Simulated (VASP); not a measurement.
# TaN (P-6m2) in VASP: notebook

Runs on TaN. Level: PBEsol. Tasks: electric field gradients.

Program: VASP 6.6.1. These are calculated values, not measurements. Logs are shortened: lines on timing, memory, paths and dates and some standing lists are left out, and cuts for length are marked.

## (1) The cell of the first run

Symmetry: P-6m2, No. 187, hexagonal system. Conventional cell: a = 2.938 Å, b = 2.938 Å, c = 2.854 Å, α = 90.00°, β = 90.00°, γ = 120.00°. Within 3.0 Å of Ta (site symmetry -6m2) lie 6 N at 2.22 Å and 8 Ta at 2.85 to 2.94 Å. N (site symmetry -6m2) has 6 Ta at 2.22 Å and 8 N at 2.85 to 2.94 Å within 3.0 Å.

## (2) Electric field gradients, PBEsol (zz strain of -1 %)

File INCAR:

```
  PREC = Accurate
  ENCUT = 520
  EDIFF = 1E-8
  ISMEAR = -1
  SIGMA = 0.02
  LREAL = False
  LASPH = True
  NELM = 120
  ALGO = Normal
  ISIF = 2
  LWAVE = False
  LCHARG = False
  GGA = PS
  LEFG = True
  NBANDS = 15
  GGA_COMPAT = False
```

File KPOINTS:

```
regular mesh
0
Gamma
  12 12 10
```

File POSCAR:

```
TaN
1.0
    2.9379988584      0.0000000000      0.0000000000
   -1.4689994292      2.5443816477      0.0000000000
    0.0000000000      0.0000000000      2.8541700000
Ta N
1 1
Direct
    0.3333333333      0.6666666667      0.5000000000
    0.0000000000      0.0000000000      0.0000000000
```

Potentials or basis: VASP PAW PBE potentials, release 64 (Ta_pv, N).

Launch:

```
> cat potpaw_PBE.64/Ta_pv/POTCAR potpaw_PBE.64/N/POTCAR > POTCAR
> mpirun -np 1 vasp_std > vasp.out
```

OUTCAR:

```text
PREC = Accurate
   ENCUT = 520
   EDIFF = 1E-8
   ISMEAR = -1
   LREAL = False
   LASPH = True
   NELM = 120
   ISIF = 2
   GGA = PS

 ion  position               nearest neighbor table
   1  0.333  0.667  0.500-   2 2.22   2 2.22   2 2.22   2 2.22   2 2.22   2 2.22
   2  0.000  0.000  0.000-   1 2.22   1 2.22   1 2.22   1 2.22   1 2.22   1 2.22

  LATTYP: Found a hexagonal cell.
 ALAT       =     2.9379988584
 C/A-ratio  =     0.9714673618

  Lattice vectors:

 A1 = (   2.9379988584,   0.0000000000,   0.0000000000)
 A2 = (  -1.4689994292,   2.5443816477,   0.0000000000)
 A3 = (   0.0000000000,   0.0000000000,   2.8541700000)

Analysis of symmetry for initial positions (statically):
=====================================================================
 Subroutine PRICEL returns:
 Original cell was already a primitive cell.

 Routine SETGRP: Setting up the symmetry group for a
 hexagonal supercell.

 Subroutine GETGRP returns: Found 12 space group operations
 (whereof 12 operations were pure point group operations)
 out of a pool of 24 trial point group operations.

The static configuration has the point symmetry D_3h.

Analysis of symmetry for dynamics (positions and initial velocities):
=====================================================================
 Subroutine PRICEL returns:
 Original cell was already a primitive cell.

 Routine SETGRP: Setting up the symmetry group for a
 hexagonal supercell.

 Subroutine GETGRP returns: Found 12 space group operations
 (whereof 12 operations were pure point group operations)
 out of a pool of 24 trial point group operations.

The dynamic configuration has the point symmetry D_3h.

 Subroutine INISYM returns: Found 12 space group operations
 (whereof 12 operations are pure point group operations),
 and found     1 'primitive' translations

----------------------------------------------------------------------------------------

                                     Primitive cell

  volume of cell :      21.3360

  direct lattice vectors                    reciprocal lattice vectors
     2.937998858  0.000000000  0.000000000     0.340367729  0.196511400  0.000000000
    -1.468999429  2.544381648  0.000000000     0.000000000  0.393022800  0.000000000
[... 137 lines left out ...]
 fundamental gap:      0.1396723982
 Fermi energy:         8.2959131283

 k-point     1 :       0.0000    0.0000    0.0000
  band No.  band energies     occupation
      1     -26.5214      2.00000
      2     -26.2897      2.00000
      3     -26.2897      2.00000
      4      -9.6257      2.00000
      5       3.5119      2.00000
      6       3.5119      2.00000
      7       3.9510      2.00000
      8       5.3414      2.00000
      9      10.4082      0.00000
     10      11.9019      0.00000
     11      11.9019      0.00000
     12      12.2599      0.00000
     13      12.2599      0.00000
     14      21.2893      0.00000
[... 401 lines left out ...]
      2     -26.5063      2.00000
      3     -26.4586      2.00000
      4      -7.8434      2.00000
      5       0.5469      2.00000
      6       3.1806      2.00000
      7       4.4572      2.00000
      8       5.4623      2.00000
      9      10.9036      0.00000
     10      11.2008      0.00000
     11      12.8375      0.00000
     12      13.2997      0.00000
     13      15.3896      0.00000
     14      21.3172      0.00000
     15      21.6689      0.00000

 [... further k-points ...]

------------------------ aborting loop because EDIFF is reached ----------------------------------------

  FORCE on cell =-STRESS in cart. coord.  units (eV):
  Direction    XX          YY          ZZ          XY          YZ          ZX
  --------------------------------------------------------------------------------------
  -------------------------------------------------------------------------------------
  Total       -0.3338300     -0.3338300      0.5848605     -0.0000000     -0.0000000      0.0000000
  in kB      -25.0681488    -25.0681488     43.9186713     -0.0000000     -0.0000000      0.0000000
  external PRESSURE =      -2.0725421 kB  Pullay stress =       0.0000000 kB

 VOLUME and BASIS-vectors are now :
 -----------------------------------------------------------------------------
  energy-cutoff  :      520.00
  volume of cell :       21.34
      direct lattice vectors                 reciprocal lattice vectors
     2.937998858  0.000000000  0.000000000     0.340367729  0.196511400  0.000000000
    -1.468999429  2.544381648  0.000000000     0.000000000  0.393022800  0.000000000
     0.000000000  0.000000000  2.854170000     0.000000000  0.000000000  0.350364554

 POSITION                                       TOTAL-FORCE (eV/Angst)
 -----------------------------------------------------------------------------------
     -0.00000      1.69625      1.42708        -0.000000      0.000000      0.000000
      0.00000      0.00000      0.00000         0.000000     -0.000000      0.000000
 -----------------------------------------------------------------------------------
    total drift:                                0.000000     -0.000000     -0.000000

  FREE ENERGIE OF THE ION-ELECTRON SYSTEM (eV)
  ---------------------------------------------------
  free  energy   TOTEN  =       -23.8029038372 eV

  energy  without entropy=      -23.8028106988  energy(sigma->0) =      -23.80285727

 Electric field gradients (V/A^2)
---------------------------------------------------------------------
 ion       V_xx      V_yy      V_zz      V_xy      V_xz      V_yz
---------------------------------------------------------------------
   1      -5.723    -5.723    11.445     0.000     0.000    -0.000
   2       0.756     0.757    -1.513     0.001    -0.000     0.000
---------------------------------------------------------------------

 Electric field gradients after diagonalization (V/A^2)
 (convention: |V_zz| > |V_xx| > |V_yy|)
----------------------------------------------------------------------
 ion       V_xx      V_yy      V_zz     asymmetry (V_yy - V_xx)/ V_zz
----------------------------------------------------------------------
   1      -5.723    -5.722    11.445       0.000
   2       0.758     0.755    -1.513       0.002
----------------------------------------------------------------------

           NMR quadrupolar parameters

 Cq : quadrupolar parameter    Cq=e*Q*V_zz/h
 eta: asymmetry parameters     (V_yy - V_xx)/ V_zz
 Q  : nuclear electric quadrupole moment in mb (millibarn)
----------------------------------------------------------------------
 ion       Cq(MHz)       eta       Q (mb)
----------------------------------------------------------------------
   1       0.028       0.000       1.000
   2      -0.004       0.002       1.000
----------------------------------------------------------------------
```

OSZICAR:

```text
N       E                     dE             d eps       ncg     rms          rms(c)
DAV:   1     0.904667422611E+02    0.90467E+02   -0.87238E+03  3420   0.113E+03
DAV:   2    -0.232525274312E+02   -0.11372E+03   -0.10664E+03  4078   0.307E+02
DAV:   3    -0.261184329366E+02   -0.28659E+01   -0.28469E+01  3826   0.455E+01
DAV:   4    -0.261306302708E+02   -0.12197E-01   -0.12193E-01  4512   0.318E+00
DAV:   5    -0.261306976706E+02   -0.67400E-04   -0.67396E-04  3903   0.224E-01    0.243E+01
DAV:   6    -0.239019941618E+02    0.22287E+01   -0.34900E+00  4463   0.224E+01    0.105E+01
DAV:   7    -0.238383766957E+02    0.63617E-01   -0.54855E-01  3749   0.577E+00    0.707E+00
DAV:   8    -0.238103638112E+02    0.28013E-01   -0.14755E-01  4204   0.319E+00    0.149E+00
DAV:   9    -0.238030237557E+02    0.73401E-02   -0.15524E-02  3903   0.102E+00    0.185E-01
DAV:  10    -0.238029821955E+02    0.41560E-04   -0.10743E-03  4204   0.385E-01    0.933E-02
DAV:  11    -0.238029032309E+02    0.78965E-04   -0.10078E-04  4036   0.108E-01    0.104E-02
DAV:  12    -0.238029039704E+02   -0.73955E-06   -0.12744E-05  3651   0.315E-02    0.493E-03
DAV:  13    -0.238029039403E+02    0.30092E-07   -0.28549E-08  4420   0.171E-03    0.286E-03
DAV:  14    -0.238029038451E+02    0.95261E-07   -0.21817E-08  3910   0.144E-03    0.455E-04
DAV:  15    -0.238029038326E+02    0.12458E-07   -0.11588E-09  1759   0.303E-04    0.208E-04
DAV:  16    -0.238029038372E+02   -0.45461E-08   -0.15537E-10  1731   0.137E-04
   1 F= -.23802904E+02 E0= -.23802857E+02  d E =-.931384E-04
```

Wall time 25 s (1 thread of Intel Xeon 8481C, shared host); peak memory 0.17 GiB.

What came out:

| Property | Result |
| --- | --- |
| Free energy | -23.8029 eV |
| Pressure | -0.2 GPa |
| Band gap on the k mesh | zero (bands 8 and 9 overlap by 0.48 eV) |
| Largest electric field gradient by atom | Ta +11.4; N -1.5 V/Å² |

Electric field gradients, principal values (V/Å²):
| atom | least | middle | greatest (by size) |
| --- | --- | --- | --- |
| 1 Ta | -5.722 | -5.723 | 11.445 |
| 2 N | 0.755 | 0.758 | -1.513 |

Caveat: the cell differs from its parent crystal (zz strain of -1 %); the stress differs along the axes, from -3 to 4 GPa; without QUAD_EFG the Cq values of the log hold for a quadrupole moment of 1 mb, not for the nuclei; the PAW data sets were made with another functional, which shifts forces and pressure a little; spin-orbit coupling is left out, which moves the levels of the heavy elements.

[end of part 1 of 2]

The gap in the log of VASP goes by the Fermi energy; the results here count the filled bands.